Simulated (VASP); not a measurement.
## Co: single point with LDA

Co:

```
Co
1.0
     2.47067    0.00000    0.00000
    -1.23534    2.13966    0.00000
     0.00000    0.00000    4.03602
Co
2
Cartesian
  0.0000 1.4264 2.9872
  1.2353 0.7132 1.0488
```

```json
{
  "Program": "VASP 6.6.1",
  "Task": "single point",
  "Functional": "LDA",
  "Potentials or basis": "VASP PAW LDA potentials, release 64 (Co)",
  "Cutoff": "520 eV",
  "k mesh": "12 × 12 × 7",
  "Occupations": "fermi-dirac, width 0.05 eV",
  "Spin": "collinear spin, ferromagnetic start",
  "Starting moments": "[2.0, 2.0] μB"
}
```

```yaml
Pressure: -15.2 GPa
Largest_force: 0.478 eV/Å
Net_moment: 3.04 μB per cell
Site_moments: Co +1.52 μB
Valence_electrons_inside_the_program's_atomic_spheres: Co 8.32
```

Forces on the atoms (eV/Å):
```
Co   0.000  0.000  0.478
Co   0.000  0.000 -0.478
```

Stress tensor (GPa, compression positive):
```
-14.28   0.00   0.00
  0.00 -14.28   0.00
  0.00   0.00 -16.92
```

Levels at points of the mesh, in eV from the Fermi level:
Spin up:
```
           k point  band 8  band 9  band 10  band 11  band 12  band 13
(0.00, 0.00, 0.00)   -1.71   -1.71    -0.60    -0.60    -0.16     6.40
(0.50, 0.00, 0.00)   -0.45   -0.41    -0.28     1.49     3.53     9.61
```
Spin down:
```csv
k point,band 5,band 6,band 7,band 8,band 9,band 10
"(0.00, 0.00, 0.00)",-1.08,-0.75,-0.75,-0.20,-0.20,0.02
"(0.50, 0.00, 0.00)",-1.20,-1.12,-0.72,1.13,1.22,1.31
```

Wall time 56 s on 1 thread of AMD EPYC 7R13 Processor (Zen 3) (shared host), peak memory 0.14 GiB.

Caveat: the cell stands under tension.
